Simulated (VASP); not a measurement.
# Ir2Ru3 (P-6m2) in VASP: single point with PBE

Aim: the single point of Ir2Ru3 with PBE.

All numbers are computed with VASP 6.6.1; they aren't measurements. Logs are shortened: lines on timing, memory, paths and dates and some standing lists are left out, and cuts for length are marked.

## (1) The cell of the first run

The structure is hexagonal, space group P-6m2 (No. 187). The conventional cell has a = 2.734 Å, b = 2.734 Å, c = 21.743 Å, α = 90.00°, β = 90.00°, γ = 120.00°. Within 3.5 Å of Ru (site symmetry 3m) lie 12 Ru at 2.64 to 2.73 Å. Within 3.5 Å of Ru (site symmetry -6m2) lie 6 Ir at 2.68 Å and 6 Ru at 2.73 Å. Within 3.5 Å of Ru (site symmetry 3m) lie 9 Ru at 2.64 to 2.73 Å and 3 Ir at 2.69 Å. Within 3.5 Å of Ru (site symmetry -6m2) lie 12 Ru at 2.67 to 2.73 Å. Within 3.5 Å of Ir (site symmetry 3m) lie 3 Ru at 2.69 Å and 9 Ir at 2.73 to 2.76 Å. Within 3.5 Å of Ir (site symmetry 3m) lie 3 Ru at 2.68 Å and 9 Ir at 2.73 to 2.76 Å.

## (2) Single point, PBE

INCAR

```
PREC = Accurate ; ENCUT = 500
EDIFF = 1E-6 ; ISMEAR = 0
SIGMA = 0.2 ; LREAL = F
LASPH = T ; NELM = 300
ALGO = All ; ISIF = 2
LWAVE = F ; LCHARG = T
GGA = PE ; LVHAR = T
NBANDS = 71 ; GGA_COMPAT = F
ISEARCH = 1 ; KPAR = 4
```

KPOINTS

```
Automatic mesh
0
Gamma
  12 12 1
```

POSCAR

```
Ir2Ru3
1.0
    2.7338315290      0.0000000000      0.0000000000
   -1.3669157645      2.3675675538      0.0000000000
    0.0000000000      0.0000000000     21.7429101344
Ru Ir
6 4
Direct
    0.3333333333      0.6666666667      0.5987650560
    0.3333333333      0.6666666667      0.0000000000
    0.3333333333      0.6666666667      0.4012349440
    0.6666666667      0.3333333333      0.6962242215
    0.6666666667      0.3333333333      0.3037757785
    0.6666666667      0.3333333333      0.5000000000
    0.3333333333      0.6666666667      0.7962179151
    0.3333333333      0.6666666667      0.2037820849
    0.6666666667      0.3333333333      0.9006174999
    0.6666666667      0.3333333333      0.0993825001
```

Potentials or basis: VASP PAW PBE potentials, release 64 (Ru_pv, Ir).

Command:

```sh
cat potpaw_PBE.64/Ru_pv/POTCAR potpaw_PBE.64/Ir/POTCAR > POTCAR
mpirun -np 4 vasp_std > vasp.out
```

OUTCAR:

```text
PREC = Accurate
   ENCUT = 500
   EDIFF = 1E-6
   ISMEAR = 0
   LREAL = F
   LASPH = T
   NELM = 300
   ISIF = 2
   GGA = PE

 ion  position               nearest neighbor table
   1  0.333  0.667  0.599-   4 2.64   4 2.64   4 2.64   6 2.67   6 2.67   6 2.67
   2  0.333  0.667  0.000-   9 2.68  10 2.68   9 2.68  10 2.68   9 2.68  10 2.68
   3  0.333  0.667  0.401-   5 2.64   5 2.64   5 2.64   6 2.67   6 2.67   6 2.67
   4  0.667  0.333  0.696-   1 2.64   1 2.64   1 2.64   7 2.69   7 2.69   7 2.69
   5  0.667  0.333  0.304-   3 2.64   3 2.64   3 2.64   8 2.69   8 2.69   8 2.69
   6  0.667  0.333  0.500-   1 2.67   3 2.67   1 2.67   3 2.67   1 2.67   3 2.67
   7  0.333  0.667  0.796-   4 2.69   4 2.69   4 2.69   9 2.76   9 2.76   9 2.76
   8  0.333  0.667  0.204-   5 2.69   5 2.69   5 2.69  10 2.76  10 2.76  10 2.76
   9  0.667  0.333  0.901-   2 2.68   2 2.68   2 2.68   7 2.76   7 2.76   7 2.76
  10  0.667  0.333  0.099-   2 2.68   2 2.68   2 2.68   8 2.76   8 2.76   8 2.76

  LATTYP: Found a hexagonal cell.
 ALAT       =     2.7338315290
 C/A-ratio  =     7.9532736029

  Lattice vectors:

 A1 = (   2.7338315290,   0.0000000000,   0.0000000000)
 A2 = (  -1.3669157645,   2.3675675538,   0.0000000000)
 A3 = (   0.0000000000,   0.0000000000,  21.7429101344)

Analysis of symmetry for initial positions (statically):
=====================================================================
 Subroutine PRICEL returns:
 Original cell was already a primitive cell.

 Routine SETGRP: Setting up the symmetry group for a
 hexagonal supercell.

 Subroutine GETGRP returns: Found 12 space group operations
 (whereof 12 operations were pure point group operations)
 out of a pool of 24 trial point group operations.

The static configuration has the point symmetry D_3h.

Analysis of symmetry for dynamics (positions and initial velocities):
=====================================================================
 Subroutine PRICEL returns:
 Original cell was already a primitive cell.

 Routine SETGRP: Setting up the symmetry group for a
 hexagonal supercell.

 Subroutine GETGRP returns: Found 12 space group operations
 (whereof 12 operations were pure point group operations)
 out of a pool of 24 trial point group operations.

The dynamic configuration has the point symmetry D_3h.

 Subroutine INISYM returns: Found 12 space group operations
 (whereof 12 operations are pure point group operations),
 and found     1 'primitive' translations

----------------------------------------------------------------------------------------

                                     Primitive cell

  volume of cell :     140.7317

  direct lattice vectors                    reciprocal lattice vectors
     2.733831529  0.000000000  0.000000000     0.365786988  0.211187216  0.000000000
    -1.366915765  2.367567554  0.000000000     0.000000000  0.422374432  0.000000000
     0.000000000  0.000000000 21.742910134     0.000000000  0.000000000  0.045992004

  length of vectors
     2.733831529  2.733831529 21.742910134     0.422374432  0.422374432  0.045992004

  position of ions in fractional coordinates (direct lattice)
     0.333333333  0.666666667  0.598765056
     0.333333333  0.666666667  0.000000000
     0.333333333  0.666666667  0.401234944
     0.666666667  0.333333333  0.696224222
     0.666666667  0.333333333  0.303775778
     0.666666667  0.333333333  0.500000000
     0.333333333  0.666666667  0.796217915
     0.333333333  0.666666667  0.203782085
     0.666666667  0.333333333  0.900617500
     0.666666667  0.333333333  0.099382500

  ion indices of the primitive-cell ions
   primitive index   ion index
                 1           1
                 2           2
                 3           3
                 4           4
                 5           5
                 6           6
                 7           7
                 8           8
                 9           9
                10          10

----------------------------------------------------------------------------------------

 KPOINTS: Automatic mesh

Automatic generation of k-mesh.
 Grid dimensions read from file:
 generate k-points for:   12   12    1

 Generating k-lattice:

  Cartesian coordinates                     Fractional coordinates (reciprocal lattice)
     0.030482249  0.017598935  0.000000000     0.083333333 -0.000000000  0.000000000
     0.000000000  0.035197869  0.000000000     0.000000000  0.083333333  0.000000000
     0.000000000  0.000000000  0.045992004     0.000000000  0.000000000  1.000000000

  Length of vectors
     0.035197869  0.035197869  0.045992004

  Shift w.r.t. Gamma in fractional coordinates (k-lattice)
     0.000000000  0.000000000  0.000000000

 Subroutine IBZKPT returns following result:
 ===========================================

 Found     19 irreducible k-points:

 Following reciprocal coordinates:
            Coordinates               Weight
  0.000000  0.000000  0.000000      1.000000
  0.083333  0.000000  0.000000      6.000000
  0.166667  0.000000  0.000000      6.000000
  0.250000  0.000000  0.000000      6.000000
  0.333333  0.000000  0.000000      6.000000
  0.416667  0.000000  0.000000      6.000000
[... 11 lines left out ...]
  0.333333  0.250000  0.000000     12.000000
  0.333333  0.333333  0.000000      2.000000
   k-points           NKPTS =     19   k-points in BZ     NKDIM =     19   number of bands    NBANDS=     71
   number of dos      NEDOS =    301   number of ions     NIONS =     10
   total plane-waves  NPLWV =  64000
   dimension x,y,z NGX =    20 NGY =   20 NGZ =  160
   dimension x,y,z NGXF=    40 NGYF=   40 NGZF=  320
   ions per type =               6   4
   NGX,Y,Z   is equivalent  to a cutoff of  12.16, 12.16, 12.23 a.u.
   NGXF,Y,Z  is equivalent  to a cutoff of  24.32, 24.32, 24.47 a.u.
 SYSTEM =  unknown system
   PREC   = accura    normal or accurate (medium, high low for compatibility)
   ISTART =      0    job   : 0-new  1-cont  2-samecut
   ICHARG =      2    charge: 1-file 2-atom 10-const
   ISPIN  =      1    spin polarized calculation?
   LNONCOLLINEAR =      F non collinear calculations
   LSORBIT =      F    spin-orbit coupling
   LASPH  =      T    aspherical Exc in radial PAW
   ENCUT  =  500.0 eV  36.75 Ry    6.06 a.u.   4.98  4.98 39.64*2*pi/ulx,y,z
   NELM   =    300;   NELMIN=  2; NELMDL= -5     # of ELM steps
   EDIFF  = 0.1E-05   stopping-criterion for ELM
   LREAL  =      F    real-space projection
   EDIFFG = 0.1E-04   stopping-criterion for IOM
   NSW    =      0    number of steps for IOM
   IBRION =     -1    ionic relax: 0-MD 1-quasi-New 2-CG
   NFREE  =      0    steps in history (QN), initial steepest desc. (CG)
   ISIF   =      2    stress and relaxation
   ISYM   =      2    0-nonsym 1-usesym 2-fastsym
   POTIM  = 0.5000    time-step for ionic-motion
   TEBEG  =    0.0;   TEEND  =   0.0 temperature during run
   PSTRESS=    0.0 pullay stress
   NELECT =     120.0000    total number of electrons
   NUPDOWN=      -1.0000    fix difference up-down
   EMIN   =  10.00;   EMAX   =-10.00  energy-range for DOS
   EFERMI =   0.00;   METHOD = LEGACY
   ISMEAR =     0;   SIGMA  =   0.20  broadening in eV -4-tet -1-fermi 0-gaus
   EFERMI_NEDOS =   21; number of points for ismear=-14 and -15
   IALGO  =     58    algorithm
   IMIX   =      4    mixing-type and parameters
     AMIX     =   0.40;   BMIX     =  1.00
     AMIX_MAG =   1.60;   BMIX_MAG =  1.00
  volume/ion in A,a.u.               =      14.07        94.97
  Fermi-wavevector in a.u.,A,eV,Ry     =   1.552404  2.933617 32.789456  2.409957
  Thomas-Fermi vector in A             =   2.656784
   LORBIT       =      0    0 simple, 1 ext, 2 COOP (PROOUT), +10 PAW based schemes
   GGA     = PE    functional components
   LHFCALC =     F    Hartree Fock is set to
   AEXX    =    0.0000 exact exchange contribution
   IVDW    =     0    specifies the selected vdW correction
   LEPSILON=     F    determine dielectric tensor
   LRPA    =     F    only Hartree local field effects (RPA)
 non-spin polarized calculation
 Gauss-broadening in eV      SIGMA  =   0.20
  energy-cutoff  :      500.00
  volume of cell :      140.73
 maximum number of plane-waves:      3645
 NGX is ok and might be reduce to    20

 number of electron     120.0000018 magnetization

 Free energy of the ion-electron system (eV)
  ---------------------------------------------------
  ext. energy  EPLUGINS =         0.00000000
  ---------------------------------------------------
  free energy    TOTEN  =       -91.01465198 eV

  energy without entropy =      -90.86161118  energy(sigma->0) =      -90.93813158

 E-fermi :  11.6176     XC(G=0): -13.9486

 val. band max:       11.6163388938   @ k =   0.4167   0.0000   0.0000
 cond. band min:      11.6381083036   @ k =   0.3333   0.3333   0.0000
 fundamental gap:      0.0217694097
 Fermi energy:        11.6176289804

 k-point     1 :       0.0000    0.0000    0.0000
  band No.  band energies     occupation
      1     -32.0560      2.00000
      2     -31.9254      2.00000
      3     -31.8151      2.00000
      4     -31.6248      2.00000
      5     -31.3417      2.00000
      6     -31.3154      2.00000
[... 63 lines left out ...]
     70      12.0874      0.00088
     71      12.4004      0.00000

 k-point     2 :       0.0833    0.0000    0.0000
  band No.  band energies     occupation
      1     -32.0373      2.00000
      2     -31.9152      2.00000
      3     -31.8088      2.00000
      4     -31.6296      2.00000
      5     -31.3715      2.00000
      6     -31.3613      2.00000
[... 1250 lines left out ...]
 k-point    19 :       0.3333    0.3333    0.0000
  band No.  band energies     occupation
      1     -31.8480      2.00000
      2     -31.8361      2.00000
      3     -31.7880      2.00000
      4     -31.7830      2.00000
      5     -31.7789      2.00000
      6     -31.7706      2.00000
[... 63 lines left out ...]
     70      16.9704      0.00000
     71      17.0807      0.00000

------------------------ aborting loop because EDIFF is reached ----------------------------------------

  FORCE on cell =-STRESS in cart. coord.  units (eV):
  Direction    XX          YY          ZZ          XY          YZ          ZX
  --------------------------------------------------------------------------------------
  -------------------------------------------------------------------------------------
  Total        0.5725129      0.5725129     -0.5090726      0.0000000      0.0000000      0.0000000
  in kB        6.5178453      6.5178453     -5.7956010      0.0000000      0.0000000      0.0000000
  external PRESSURE =       2.4133632 kB  Pullay stress =       0.0000000 kB

 VOLUME and BASIS-vectors are now :
 -----------------------------------------------------------------------------
  energy-cutoff  :      500.00
  volume of cell :      140.73
      direct lattice vectors                 reciprocal lattice vectors
     2.733831529  0.000000000  0.000000000     0.365786988  0.211187216  0.000000000
    -1.366915765  2.367567554  0.000000000     0.000000000  0.422374432  0.000000000
     0.000000000  0.000000000 21.742910134     0.000000000  0.000000000  0.045992004

 POSITION                                       TOTAL-FORCE (eV/Angst)
 -----------------------------------------------------------------------------------
     -0.00000      1.57838     13.01889         0.000000      0.000000      0.023201
     -0.00000      1.57838      0.00000         0.000000     -0.000000      0.000000
     -0.00000      1.57838      8.72402         0.000000      0.000000     -0.023201
      1.36692      0.78919     15.13794        -0.000000     -0.000000      0.013302
      1.36692      0.78919      6.60497         0.000000     -0.000000     -0.013302
      1.36692      0.78919     10.87146        -0.000000     -0.000000      0.000000
     -0.00000      1.57838     17.31209         0.000000     -0.000000     -0.046372
     -0.00000      1.57838      4.43082         0.000000      0.000000      0.046372
      1.36692      0.78919     19.58205        -0.000000     -0.000000      0.035928
      1.36692      0.78919      2.16086        -0.000000      0.000000     -0.035928
 -----------------------------------------------------------------------------------
    total drift:                                0.000000     -0.000000     -0.000000

  FREE ENERGIE OF THE ION-ELECTRON SYSTEM (eV)
  ---------------------------------------------------
  free  energy   TOTEN  =       -91.0146519795 eV

  energy  without entropy=      -90.8616130610  energy(sigma->0) =      -90.93813252
```

Wall time 7.6 min (4 MPI ranks of Intel Xeon Platinum 8259CL at 2.50GHz (Skylake/Cascade Lake), shared host); peak memory 0.47 GiB.

What came out:

| Property | Result |
| --- | --- |
| Free energy | -91.0147 eV |
| Pressure | 0.2 GPa |
| Largest force | 0.046 eV/Å |
| Band gap on the k mesh | zero (bands 60 and 61 overlap by 2.54 eV) |

Forces in eV/Å, atoms in the order of the input:
```
Ru   0.000  0.000  0.023
Ru   0.000  0.000  0.000
Ru   0.000  0.000 -0.023
Ru   0.000  0.000  0.013
Ru   0.000  0.000 -0.013
Ru   0.000  0.000  0.000
Ir   0.000  0.000 -0.046
Ir   0.000  0.000  0.046
Ir   0.000  0.000  0.036
Ir   0.000  0.000 -0.036
```

Caveat: spin-orbit coupling is left out, which moves the levels of the heavy elements.

The gap in the log of VASP goes by the Fermi energy; the results here count the filled bands.